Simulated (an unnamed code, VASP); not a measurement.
PbSe in VASP and in the unnamed code

POSCAR

```
PbSe
1.0
    0.0000000000      3.0256329074      3.0256329074
    3.0256329074      0.0000000000      3.0256329074
    3.0256329074      3.0256329074      0.0000000000
Pb Se
1 1
Direct
    0.0000000000      0.0000000000      0.0000000000
    0.5000000000      0.5000000000      0.5000000000
```

The input INCAR.step1:

```
SYSTEM = PbSe
PREC = Accurate ; ENCUT = 550
ISMEAR = 0 ; SIGMA = 0.01
LREAL = .FALSE. ; LASPH = .TRUE.
NELM = 120 ; NBANDS = 17
GGA = PE ; ALGO = Normal
EDIFF = 1E-5 ; LWAVE = .TRUE.
LCHARG = .FALSE. ; GGA_COMPAT = .FALSE.
```

INCAR.step2

```
SYSTEM = PbSe
PREC = Accurate ; ENCUT = 550
EDIFF = 1E-6 ; ISMEAR = 0
SIGMA = 0.01 ; LREAL = .FALSE.
LASPH = .TRUE. ; NELM = 120
ALGO = Normal ; ISIF = 2
LWAVE = .FALSE. ; LCHARG = .FALSE.
METAGGA = R2SCAN ; LMIXTAU = .TRUE.
NBANDS = 17 ; ISTART = 1
GGA_COMPAT = .FALSE.
```

Contents of KPOINTS:

```
Automatic mesh
0
G
  6 6 6
  0 0 0
```

Input for the unnamed code:

```yaml
crystal:
  lattice:
    - [0.0, 3.0256329074, 3.0256329074]
    - [3.0256329074, 0.0, 3.0256329074]
    - [3.0256329074, 3.0256329074, 0.0]
  atoms:
    - { symbol: Pb, position: [0.0, 0.0, 0.0] }
    - { symbol: Se, position: [0.5, 0.5, 0.5] }
kpoints:
  mp_grid: { grid: [6, 6, 6] }
hamiltonian:
  xc: r2scan
scf:
  occupations: { method: fixed }
  n_extra_bands: 4
output:
  forces: true
  stress: true
  eigenvalues: true
```

Alike in both runs: task single point; functional r2SCAN; k mesh 6 × 6 × 6; no spin polarisation.

```csv
,VASP,unnamed code
version,VASP 6.6.1,unnamed code
potentials or method,"VASP PAW PBE potentials, release 64 (Pb_d, Se)","plane waves, PAW"
plane-wave cutoff (eV),550,500
occupations,"gaussian, width 0.01 eV",fixed
valence electrons in the cell,20,30
```

```csv
,VASP,unnamed code,unnamed code less VASP
gap on the k mesh at the Fermi level (eV),0.45,0.45,-0.007
pressure (GPa),3.7,3.6,-0.04
```

VASP's potentials were made for PBE, not for r2SCAN. VASP's potentials hold 20 valence electrons a cell and the unnamed code's 30, so a difference there can come from the potentials and not from the codes.

Neither program's run includes spin-orbit coupling.

How long it took:

|  | VASP | unnamed code |
| --- | --- | --- |
| wall time | not given | 2.9 s |
| run on | 1 core | 2 threads |
| processor | Intel Xeon 8259CL | Intel Xeon at 2.5 GHz (Skylake/Cascade Lake) |
| launch command | `mpirun -np 1 vasp_std > vasp.out` | `dft run input.yaml --threads 2 --pin off --max-ram 3686MiB --backend cpu --events-out ev --progress --plain --runs-dir out` |

Each time is that of a single run on a host shared with other jobs, which can slow it. A run may also have computed things that aren't shown. The unnamed code was a development build. These times show the scale of the cost.
